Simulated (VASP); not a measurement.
Input of a VASP 6.6.1 run:

File INCAR:

```
PREC = Accurate
ENCUT = 500
EDIFF = 1E-6
ISMEAR = 0
SIGMA = 0.2
LREAL = False
LASPH = True
NELM = 120
ALGO = Normal
ISIF = 2
LWAVE = False
LCHARG = False
GGA = PE
NBANDS = 28
GGA_COMPAT = False
```

Contents of KPOINTS:

```
Automatic mesh
0
Gamma
  4 4 7
```

The input POSCAR:

```
PbW2
1.0
    2.5438768267     -4.7998338421      0.0000000000
    2.5438768267      4.7998338421      0.0000000000
    0.0000000000      0.0000000000      2.8249447708
Pb W
1 2
Direct
    0.0000000000      0.0000000000      0.0000000000
    0.0000000000      0.5000000000      0.5000000000
    0.5000000000      0.0000000000      0.5000000000
```

Potentials or basis: VASP PAW PBE potentials, release 64 (Pb_d, W_sv).

Command:

```console
$ cat potpaw_PBE.64/Pb_d/POTCAR potpaw_PBE.64/W_sv/POTCAR > POTCAR
$ mpirun -np 1 vasp_std > vasp.out
```

Estimate the band gap on the k mesh.

zero (bands 21 and 22 overlap by 1.03 eV).

Estimate the pressure.

0.4 GPa.

Stress tensor (GPa, compression positive):
```
0.23 0.00 0.00
0.00 0.77 0.00
0.00 0.00 0.14
```

Caveat: spin-orbit coupling is left out, which moves the levels of the heavy elements.

Timing: the PBE single point behind this (3 atoms in its input) took 42 s of wall time on one MPI rank of Intel Xeon 8481C. The host was shared, so the time is rough.
